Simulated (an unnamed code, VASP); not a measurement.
## Lu: VASP beside the unnamed code

The input INCAR:

```
SYSTEM = Lu
PREC = Accurate
ENCUT = 520
EDIFF = 1E-6
ISMEAR = -1
SIGMA = 0.1
LREAL = .False.
LASPH = .True.
NELM = 80
ALGO = Normal
ISIF = 2
LWAVE = .False.
LCHARG = .False.
GGA = CA
NBANDS = 18
```

The input KPOINTS:

```
regular mesh
0
Gamma
  14 14 14
  0 0 0
```

The input POSCAR:

```
Lu
1.0
   -1.7938805748      1.7938805748      1.7938805748
    1.7938805748     -1.7938805748      1.7938805748
    1.7938805748      1.7938805748     -1.7938805748
Lu
1
Direct
    0.0000000000      0.0000000000      0.0000000000
```

Input for the unnamed code:

```yaml
crystal:
  lattice:
    - [-1.7938805748, 1.7938805748, 1.7938805748]
    - [1.7938805748, -1.7938805748, 1.7938805748]
    - [1.7938805748, 1.7938805748, -1.7938805748]
  atoms:
    - { symbol: Lu, position: [0.0, 0.0, 0.0] }
kpoints:
  mp_grid: { grid: [14, 14, 14] }
scf:
  occupations: { method: fermi_dirac, width: 0.1 }
hamiltonian:
  xc: lda
  pseudopotentials: { kind: all_electron, datasets: crystal }
output:
  forces: true
  stress: true
  eigenvalues: true
```

Change from the starting cell: volume scaled by 0.88, crystal datasets.

Alike in both runs: task single point; functional LDA; k mesh 14 × 14 × 14; occupations fermi-dirac, width 0.1 eV; no spin polarisation.

```csv
,VASP,unnamed code
version,VASP 6.6.1,unnamed code
potentials or method,"VASP PAW PBE potentials, release 64 (Lu), cutoff 520 eV","all-electron PAW with datasets made for the crystal, scalar-relativistic"
```

```csv
,VASP,unnamed code,unnamed code less VASP
pressure (GPa),8.1,7.7,-0.41
```

VASP's potentials were made for PBE, not for LDA. LDA's correlation is that of Perdew and Zunger in VASP and of Perdew and Wang (1992) in the unnamed code. The unnamed code ran all-electron here, and VASP with PAW potentials.

Neither program's run includes spin-orbit coupling.

Cost of the runs:

- unnamed code: 8.1 s of wall time on 1 thread of an Arm Neoverse V2, started by `dft run input.yaml --threads 1 --pin off --max-ram 2048MiB --backend cpu --events-out ev --progress --plain --runs-dir out`.

Each run was timed once on a host shared with other jobs, which can slow it. A run may also have computed things that aren't shown. The unnamed code was a development build.
